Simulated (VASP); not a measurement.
# PbF2 (I4/mmm) in VASP: a series of runs

The runs below take PbF2 through single point, with PBE, r2SCAN.

All numbers are computed with VASP 6.6.1; they aren't measurements. Logs are shortened: lines on timing, memory, paths and dates and some standing lists are left out, and cuts for length are marked.

**1. The cell of the first run**

The structure is tetragonal, space group I4/mmm (No. 139). The conventional cell has a = 4.234 Å, b = 4.234 Å, c = 5.853 Å, α = 90.00°, β = 90.00°, γ = 90.00°. Pb (site symmetry 4/mmm) has 8 F at 2.57 Å within 3.4 Å. Within 3.4 Å of F (site symmetry -4m2) lie 4 Pb at 2.57 Å and 6 F at 2.93 to 2.99 Å.

**2. Single point, PBE (epitaxial xy strain +1.1%)**

The input, INCAR:

```
ALGO = Normal ; EDIFF = 1E-7
ENCUT = 520 ; GGA = PE
ISIF = 2 ; ISMEAR = -1
LASPH = T ; LCHARG = T
LELF = T ; LREAL = F
LVHAR = T ; LWAVE = F
NBANDS = 21 ; NELM = 80
PREC = Accurate ; SIGMA = 0.02
```

The input, KPOINTS:

```
k-points
0
Gamma
  8 8 8
```

The input, POSCAR:

```
PbF2
1.0
    0.0000000000      2.9938918508      2.9264370769
    2.9938918508      0.0000000000      2.9264370769
    2.9938918508      2.9938918508      0.0000000000
Pb F
1 2
Direct
    0.0000000000      0.0000000000      0.0000000000
    0.2500000000      0.2500000000      0.2500000000
    0.7500000000      0.7500000000      0.7500000000
```

Potentials or basis: VASP PAW PBE potentials, release 64 (Pb_d, F).

Launch:

```console
cat potpaw_PBE.64/Pb_d/POTCAR potpaw_PBE.64/F/POTCAR > POTCAR
mpirun -np 1 vasp_std > vasp.out
```

OUTCAR:

```text
EDIFF = 1E-7
   ENCUT = 520
   GGA = PE
   ISIF = 2
   ISMEAR = -1
   LASPH = T
   LREAL = F
   NELM = 80
   PREC = Accurate

 ion  position               nearest neighbor table
   1  0.000  0.000  0.000-   3 2.57   3 2.57   3 2.57   2 2.57   2 2.57   2 2.57   3 2.57   2 2.57

   2  0.250  0.250  0.250-   1 2.57   1 2.57   1 2.57   1 2.57
   3  0.750  0.750  0.750-   1 2.57   1 2.57   1 2.57   1 2.57

  LATTYP: Found a body centered tetragonal cell.
 ALAT       =     4.2340024597
 C/A-ratio  =     1.3823502016

  Lattice vectors:

 A1 = (   0.0000000000,  -2.9938918508,  -2.9264370769)
 A2 = (   0.0000000000,   2.9938918508,  -2.9264370769)
 A3 = (   2.9938918508,   0.0000000000,   2.9264370769)

Analysis of symmetry for initial positions (statically):
=====================================================================
 Subroutine PRICEL returns:
 Original cell was already a primitive cell.

 Routine SETGRP: Setting up the symmetry group for a
 body centered tetragonal supercell.

 Subroutine GETGRP returns: Found 16 space group operations
 (whereof 16 operations were pure point group operations)
 out of a pool of 16 trial point group operations.

The static configuration has the point symmetry D_4h.

Analysis of symmetry for dynamics (positions and initial velocities):
=====================================================================
 Subroutine PRICEL returns:
 Original cell was already a primitive cell.

 Routine SETGRP: Setting up the symmetry group for a
 body centered tetragonal supercell.

 Subroutine GETGRP returns: Found 16 space group operations
 (whereof 16 operations were pure point group operations)
 out of a pool of 16 trial point group operations.

The dynamic configuration has the point symmetry D_4h.

 Subroutine INISYM returns: Found 16 space group operations
 (whereof 16 operations are pure point group operations),
 and found     1 'primitive' translations

----------------------------------------------------------------------------------------

                                     Primitive cell

  volume of cell :      52.4616

  direct lattice vectors                    reciprocal lattice vectors
     0.000000000  2.993891851  2.926437077    -0.167006701  0.167006701  0.170856228
     2.993891851  0.000000000  2.926437077     0.167006701 -0.167006701  0.170856228
     2.993891851  2.993891851  0.000000000     0.167006701  0.167006701 -0.170856228

  length of vectors
     4.186576451  4.186576451  4.234002460     0.291503562  0.291503562  0.291503562

  position of ions in fractional coordinates (direct lattice)
     0.000000000  0.000000000  0.000000000
     0.250000000  0.250000000  0.250000000
     0.750000000  0.750000000  0.750000000

  ion indices of the primitive-cell ions
   primitive index   ion index
                 1           1
                 2           2
                 3           3

----------------------------------------------------------------------------------------

 KPOINTS: k-points

Automatic generation of k-mesh.
 Grid dimensions read from file:
 generate k-points for:    8    8    8

 Generating k-lattice:

  Cartesian coordinates                     Fractional coordinates (reciprocal lattice)
    -0.020875838  0.020875838  0.021357028     0.125000000  0.000000000  0.000000000
     0.020875838 -0.020875838  0.021357028     0.000000000  0.125000000  0.000000000
     0.020875838  0.020875838 -0.021357028     0.000000000  0.000000000  0.125000000

  Length of vectors
     0.036437945  0.036437945  0.036437945

  Shift w.r.t. Gamma in fractional coordinates (k-lattice)
     0.000000000  0.000000000  0.000000000

 Subroutine IBZKPT returns following result:
 ===========================================

 Found     59 irreducible k-points:

 Following reciprocal coordinates:
            Coordinates               Weight
  0.000000  0.000000  0.000000      1.000000
  0.125000  0.000000  0.000000      8.000000
  0.250000  0.000000  0.000000      8.000000
  0.375000 -0.000000  0.000000      8.000000
  0.500000  0.000000  0.000000      4.000000
  0.125000  0.125000  0.000000      2.000000
[... 16 lines left out ...]
  0.250000 -0.000000  0.125000     16.000000
  0.375000 -0.000000  0.125000     16.000000
 [... further k-points ...]
   k-points           NKPTS =     59   k-points in BZ     NKDIM =     59   number of bands    NBANDS=     21
   number of dos      NEDOS =    301   number of ions     NIONS =      3
   total plane-waves  NPLWV =  32768
   dimension x,y,z NGX =    32 NGY =   32 NGZ =   32
   dimension x,y,z NGXF=    64 NGYF=   64 NGZF=   64
   ions per type =               1   2
   NGX,Y,Z   is equivalent  to a cutoff of  12.71, 12.71, 12.56 a.u.
   NGXF,Y,Z  is equivalent  to a cutoff of  25.41, 25.41, 25.13 a.u.
 SYSTEM =  unknown system
   PREC   = accura    normal or accurate (medium, high low for compatibility)
   ISTART =      0    job   : 0-new  1-cont  2-samecut
   ICHARG =      2    charge: 1-file 2-atom 10-const
   ISPIN  =      1    spin polarized calculation?
   LNONCOLLINEAR =      F non collinear calculations
   LSORBIT =      F    spin-orbit coupling
   LASPH  =      T    aspherical Exc in radial PAW
   ENCUT  =  520.0 eV  38.22 Ry    6.18 a.u.   7.78  7.78  7.87*2*pi/ulx,y,z
   NELM   =     80;   NELMIN=  2; NELMDL= -5     # of ELM steps
   EDIFF  = 0.1E-06   stopping-criterion for ELM
   LREAL  =      F    real-space projection
   EDIFFG = 0.1E-05   stopping-criterion for IOM
   NSW    =      0    number of steps for IOM
   IBRION =     -1    ionic relax: 0-MD 1-quasi-New 2-CG
   NFREE  =      0    steps in history (QN), initial steepest desc. (CG)
   ISIF   =      2    stress and relaxation
   ISYM   =      2    0-nonsym 1-usesym 2-fastsym
   POTIM  = 0.5000    time-step for ionic-motion
   TEBEG  =    0.0;   TEEND  =   0.0 temperature during run
   PSTRESS=    0.0 pullay stress
   NELECT =      28.0000    total number of electrons
   NUPDOWN=      -1.0000    fix difference up-down
   EMIN   =  10.00;   EMAX   =-10.00  energy-range for DOS
   EFERMI =   0.00;   METHOD = LEGACY
   ISMEAR =    -1;   SIGMA  =   0.02  broadening in eV -4-tet -1-fermi 0-gaus
   EFERMI_NEDOS =   21; number of points for ismear=-14 and -15
   IALGO  =     38    algorithm
   IMIX   =      4    mixing-type and parameters
     AMIX     =   0.40;   BMIX     =  1.00
     AMIX_MAG =   1.60;   BMIX_MAG =  1.00
  volume/ion in A,a.u.               =      17.49       118.01
  Fermi-wavevector in a.u.,A,eV,Ry     =   1.327946  2.509454 23.993061  1.763440
  Thomas-Fermi vector in A             =   2.457220
   LORBIT       =      0    0 simple, 1 ext, 2 COOP (PROOUT), +10 PAW based schemes
   GGA     = PE    functional components
   LHFCALC =     F    Hartree Fock is set to
   AEXX    =    0.0000 exact exchange contribution
   IVDW    =     0    specifies the selected vdW correction
   LEPSILON=     F    determine dielectric tensor
   LRPA    =     F    only Hartree local field effects (RPA)
 non-spin polarized calculation
  energy-cutoff  :      520.00
  volume of cell :       52.46
 maximum number of plane-waves:      1431
   NGX = 15   NGY = 15   NGZ = 15

 number of electron      28.0000013 magnetization

 Free energy of the ion-electron system (eV)
  ---------------------------------------------------
  ext. energy  EPLUGINS =         0.00000000
  ---------------------------------------------------
  free energy    TOTEN  =       -14.33728217 eV

  energy without entropy =      -14.33728217  energy(sigma->0) =      -14.33728217

 E-fermi :   2.3444     XC(G=0):  -9.3685

 val. band max:        1.8407080737   @ k =  -0.2500   0.2500   0.5000
 cond. band min:       6.1695513732   @ k =   0.5000   0.5000   0.0000
 fundamental gap:      4.3288432996
 Fermi energy:         2.3444382358

 k-point     1 :       0.0000    0.0000    0.0000
  band No.  band energies     occupation
      1     -19.2378      2.00000
      2     -18.6297      2.00000
      3     -12.6398      2.00000
      4     -12.6398      2.00000
      5     -12.6244      2.00000
      6     -12.5849      2.00000
[... 13 lines left out ...]
     20      17.1598      0.00000
     21      19.1342      0.00000

 k-point     2 :       0.1250    0.0000    0.0000
  band No.  band energies     occupation
      1     -19.2085      2.00000
      2     -18.6563      2.00000
      3     -12.6337      2.00000
      4     -12.6259      2.00000
      5     -12.6015      2.00000
      6     -12.5850      2.00000
[... 13 lines left out ...]
     20      16.7000      0.00000
     21      18.6532      0.00000

 k-point     3 :       0.2500    0.0000    0.0000
  band No.  band energies     occupation
      1     -19.1309      2.00000
      2     -18.7256      2.00000
      3     -12.6237      2.00000
      4     -12.6164      2.00000
      5     -12.5790      2.00000
      6     -12.5718      2.00000
[... 13 lines left out ...]
     20      16.0864      0.00000
     21      17.4436      0.00000

 k-point     4 :       0.3750   -0.0000    0.0000
  band No.  band energies     occupation
      1     -19.0313      2.00000
      2     -18.8149      2.00000
      3     -12.6213      2.00000
      4     -12.6171      2.00000
      5     -12.5640      2.00000
      6     -12.5582      2.00000
[... 13 lines left out ...]
     20      15.7299      0.00000
     21      16.4090      0.00000

 k-point     5 :       0.5000    0.0000    0.0000
  band No.  band energies     occupation
      1     -18.9561      2.00000
      2     -18.8853      2.00000
      3     -12.6218      2.00000
      4     -12.6187      2.00000
      5     -12.5565      2.00000
      6     -12.5510      2.00000
[... 13 lines left out ...]
     20      15.6236      0.00000
     21      16.0011      0.00000
[... 382 lines left out ...]
     20      18.3723      0.00000
     21      18.9869      0.00000

 k-point    22 :       0.1250    0.0000    0.1250
  band No.  band energies     occupation
      1     -19.2006      2.00000
      2     -18.6631      2.00000
      3     -12.6271      2.00000
      4     -12.6134      2.00000
      5     -12.6056      2.00000
      6     -12.5860      2.00000
[... 13 lines left out ...]
     20      17.1938      0.00000
     21      18.5546      0.00000

 k-point    23 :       0.2500   -0.0000    0.1250
  band No.  band energies     occupation
      1     -19.1419      2.00000
      2     -18.7144      2.00000
      3     -12.6148      2.00000
      4     -12.6060      2.00000
      5     -12.5856      2.00000
      6     -12.5730      2.00000
[... 13 lines left out ...]
     20      16.8694      0.00000
     21      18.1394      0.00000

 k-point    24 :       0.3750   -0.0000    0.1250
  band No.  band energies     occupation
      1     -19.0540      2.00000
      2     -18.7919      2.00000
      3     -12.6098      2.00000
      4     -12.6070      2.00000
      5     -12.5693      2.00000
      6     -12.5605      2.00000
[... 13 lines left out ...]
     20      16.5365      0.00000
     21      17.4564      0.00000

 [... further k-points ...]

------------------------ aborting loop because EDIFF is reached ----------------------------------------

  FORCE on cell =-STRESS in cart. coord.  units (eV):
  Direction    XX          YY          ZZ          XY          YZ          ZX
  --------------------------------------------------------------------------------------
  -------------------------------------------------------------------------------------
  Total        0.4815052      0.4815052      0.8743647      0.0000000     -0.0000000      0.0000000
  in kB       14.7051728     14.7051728     26.7031056      0.0000000     -0.0000000      0.0000000
  external PRESSURE =      18.7044837 kB  Pullay stress =       0.0000000 kB

 VOLUME and BASIS-vectors are now :
 -----------------------------------------------------------------------------
  energy-cutoff  :      520.00
  volume of cell :       52.46
      direct lattice vectors                 reciprocal lattice vectors
     0.000000000  2.993891851  2.926437077    -0.167006701  0.167006701  0.170856228
     2.993891851  0.000000000  2.926437077     0.167006701 -0.167006701  0.170856228
     2.993891851  2.993891851  0.000000000     0.167006701  0.167006701 -0.170856228

 POSITION                                       TOTAL-FORCE (eV/Angst)
 -----------------------------------------------------------------------------------
      0.00000      0.00000      0.00000        -0.000000      0.000000      0.000000
      1.49695      1.49695      1.46322        -0.000000     -0.000000     -0.000000
      4.49084      4.49084      4.38966         0.000000      0.000000      0.000000
 -----------------------------------------------------------------------------------
    total drift:                                0.000000     -0.000000      0.000000

  FREE ENERGIE OF THE ION-ELECTRON SYSTEM (eV)
  ---------------------------------------------------
  free  energy   TOTEN  =       -14.3372821670 eV

  energy  without entropy=      -14.3372821670  energy(sigma->0) =      -14.33728217
```

It took 46 s on 1 thread of Intel Xeon Platinum 8488C (Sapphire Rapids), shared host; peak memory 0.21 GiB.

Results:

```yaml
Free_energy: -14.3373 eV
Pressure: 1.9 GPa
Band_gap_on_the_k_mesh: 4.33 eV (least direct gap 4.54 eV)
```

Levels at points of the mesh, in eV from the valence-band top:
```
           k point  band 12  band 13  band 14  band 15  band 16  band 17
(0.00, 0.00, 0.00)    -2.02    -2.02    -1.87     6.65     6.76     6.76
(0.50, 0.00, 0.00)    -2.16    -2.13    -0.07     4.98     7.58     7.62
(0.50, 0.50, 0.00)    -1.58    -1.49    -0.27     4.33     7.81     7.81
(0.50, 0.00, 0.50)    -1.59    -1.49    -0.15     4.39     7.75     7.91
```

Caveat: the cell differs from its parent crystal (epitaxial xy strain +1.1%); the structure was generated, so it needn't be the stable form of PbF2; spin-orbit coupling is left out, which moves the levels of the heavy elements. A k mesh can miss the band edges.

**3. Single point, PBE (uniaxial x strain +2.5%)**

The input, INCAR:

```
ALGO     = Normal         # electronic algorithm
EDIFF    = 1E-7           # SCF threshold, eV
ENCUT    = 520            # plane-wave cutoff, eV
GGA      = PE             # functional
ISIF     = 2              # what is computed and relaxed
ISMEAR   = -1             # smearing method
LASPH    = T              # aspherical terms in the spheres
LCHARG   = F              # write CHGCAR
LREAL    = F              # projectors in reciprocal space
LWAVE    = F              # write WAVECAR
NBANDS   = 21             # bands
NELM     = 80             # most SCF steps
PREC     = Accurate       # precision mode
SIGMA    = 0.02           # smearing width, eV
```

KPOINTS is that of step 2.

The input, POSCAR:

```
PbF2
1.0
    0.0000000000      2.9604388914      2.9604388914
    3.0356340392      0.0000000000      2.9604388914
    3.0356340392      2.9604388914      0.0000000000
Pb F
1 2
Direct
    0.0000000000      0.0000000000      0.0000000000
    0.2500000000      0.2500000000      0.2500000000
    0.7500000000      0.7500000000      0.7500000000
```

Potentials or basis: VASP PAW PBE potentials, release 64 (Pb_d, F).

Launch:

```console
cat potpaw_PBE.64/Pb_d/POTCAR potpaw_PBE.64/F/POTCAR > POTCAR
mpirun -np 1 vasp_std > vasp.out
```

OUTCAR:

```text
EDIFF = 1E-7
   ENCUT = 520
   GGA = PE
   ISIF = 2
   ISMEAR = -1
   LASPH = T
   LREAL = F
   NELM = 80
   PREC = Accurate

 ion  position               nearest neighbor table
   1  0.000  0.000  0.000-   2 2.59   3 2.59   3 2.59   3 2.59   3 2.59   2 2.59   2 2.59   2 2.59

   2  0.250  0.250  0.250-   1 2.59   1 2.59   1 2.59   1 2.59
   3  0.750  0.750  0.750-   1 2.59   1 2.59   1 2.59   1 2.59

  LATTYP: Found a body centered tetragonal cell.
 ALAT       =     4.1866928308
 C/A-ratio  =     1.4501345868

  Lattice vectors:

 A1 = (   3.0356340392,   0.0000000000,   2.9604388914)
 A2 = (   3.0356340392,   0.0000000000,  -2.9604388914)
 A3 = (  -3.0356340392,   2.9604388914,   0.0000000000)

Analysis of symmetry for initial positions (statically):
=====================================================================
 Subroutine PRICEL returns:
 Original cell was already a primitive cell.

[... 164 lines left out ...]
  ext. energy  EPLUGINS =         0.00000000
  ---------------------------------------------------
  free energy    TOTEN  =       -14.34421796 eV

  energy without entropy =      -14.34421796  energy(sigma->0) =      -14.34421796

 E-fermi :   2.1212     XC(G=0):  -9.2984

 val. band max:        1.6470575717   @ k =  -0.2500   0.5000   0.2500
 cond. band min:       6.0124055050   @ k =   0.5000   0.5000   0.0000
 fundamental gap:      4.3653479333
 Fermi energy:         2.1212457944

 k-point     1 :       0.0000    0.0000    0.0000
  band No.  band energies     occupation
      1     -19.2955      2.00000
      2     -18.7110      2.00000
      3     -12.8037      2.00000
      4     -12.7862      2.00000
      5     -12.7862      2.00000
      6     -12.7487      2.00000
[... 565 lines left out ...]
     20      16.0490      0.00000
     21      17.7058      0.00000

 [... further k-points ...]

------------------------ aborting loop because EDIFF is reached ----------------------------------------

  FORCE on cell =-STRESS in cart. coord.  units (eV):
  Direction    XX          YY          ZZ          XY          YZ          ZX
  --------------------------------------------------------------------------------------
  -------------------------------------------------------------------------------------
  Total       -0.0257869      0.4217913      0.4217913      0.0000000      0.0000000      0.0000000
  in kB       -0.7764579     12.7003775     12.7003775      0.0000000      0.0000000      0.0000000
  external PRESSURE =       8.2080990 kB  Pullay stress =       0.0000000 kB

 VOLUME and BASIS-vectors are now :
 -----------------------------------------------------------------------------
  energy-cutoff  :      520.00
  volume of cell :       53.21
      direct lattice vectors                 reciprocal lattice vectors
     0.000000000  2.960438891  2.960438891    -0.164710236  0.168893876  0.168893876
     3.035634039  0.000000000  2.960438891     0.164710236 -0.168893876  0.168893876
     3.035634039  2.960438891  0.000000000     0.164710236  0.168893876 -0.168893876

 POSITION                                       TOTAL-FORCE (eV/Angst)
 -----------------------------------------------------------------------------------
      0.00000      0.00000      0.00000         0.000000     -0.000000     -0.000000
      1.51782      1.48022      1.48022         0.000000      0.000000      0.000000
      4.55345      4.44066      4.44066         0.000000     -0.000000     -0.000000
 -----------------------------------------------------------------------------------
    total drift:                                0.000000     -0.000000      0.000000

  FREE ENERGIE OF THE ION-ELECTRON SYSTEM (eV)
  ---------------------------------------------------
  free  energy   TOTEN  =       -14.3442179572 eV

  energy  without entropy=      -14.3442179572  energy(sigma->0) =      -14.34421796
```

stdout:

```text
POSCAR found type information on POSCAR PbF
 POSCAR found :  2 types and       3 ions
 scaLAPACK will be used
 LDA part: xc-table for (Slater+PW92), standard interpolation
 POSCAR, INCAR and KPOINTS ok, starting setup
 FFT: planning ... GRIDC
 FFT: planning ... GRID_SOFT
 FFT: planning ... GRID
 WAVECAR not read
 entering main loop
```

Run time: 44 s. Hardware: 1 thread of Intel Xeon Platinum 8488C (Sapphire Rapids), shared host; peak memory 0.21 GiB.

Results:

```
Free energy            : -14.3442 eV
Pressure               : 0.8 GPa
Band gap on the k mesh : 4.37 eV (least direct gap 4.53 eV)
```

Levels at points of the mesh, in eV from the valence-band top:
| k point | band 11 | band 12 | band 13 | band 14 | band 15 | band 16 | band 17 | band 18 |
| --- | --- | --- | --- | --- | --- | --- | --- | --- |
| (0.00, 0.00, 0.00) | -2.32 | -1.97 | -1.81 | -1.81 | 6.69 | 6.69 | 6.81 | 10.56 |
| (0.50, 0.00, 0.00) | -2.51 | -2.05 | -2.02 | -0.04 | 5.00 | 7.56 | 7.60 | 13.16 |
| (0.50, 0.50, 0.00) | -1.53 | -1.42 | -1.41 | -0.21 | 4.37 | 7.69 | 7.88 | 8.99 |
| (0.00, 0.50, 0.50) | -1.52 | -1.43 | -1.43 | -0.08 | 4.44 | 7.81 | 7.81 | 8.98 |

Caveat: the cell differs from its parent crystal (uniaxial x strain +2.5%); the structure was generated, so it needn't be the stable form of PbF2; spin-orbit coupling is left out, which moves the levels of the heavy elements. A k mesh can miss the band edges.

(Part 1 of 2 ends here.)
